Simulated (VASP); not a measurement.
Here is a VASP 6.6.1 calculation.

INCAR

```
PREC = Accurate
ENCUT = 520
EDIFF = 1E-8
ISMEAR = -1
SIGMA = 0.03
LREAL = False
LASPH = True
NELM = 100
ALGO = Normal
ISIF = 2
LWAVE = False
LCHARG = False
GGA = PE
LEFG = True
NBANDS = 18
```

KPOINTS

```
Automatic mesh
0
Gamma
  13 13 13
```

Contents of POSCAR:

```
Lu
1.0
    3.1704773682      0.0000000000      0.0000000000
    0.0000000000      3.1704773682      0.0000000000
    0.0000000000      0.0000000000      3.1704773682
Lu
1
Direct
    0.0000000000      0.0000000000      0.0000000000
```

Potentials or basis: VASP PAW PBE potentials, release 64 (Lu).

Run with:

```console
$ cat potpaw_PBE.64/Lu/POTCAR > POTCAR
$ mpirun -np 1 vasp_std > vasp.out
```

Question: Predict the band gap on the k mesh.

Answer: Zero (an odd number of electrons rules out a gap without spin polarisation).

Question: Predict the pressure.

Answer: 1.1 GPa.

Caveat: spin-orbit coupling is left out, which moves the levels of the heavy elements.

The VASP run behind this needed 21 s (wall time) on one MPI rank of Intel Xeon 8481C. The host was shared, so the time is rough.
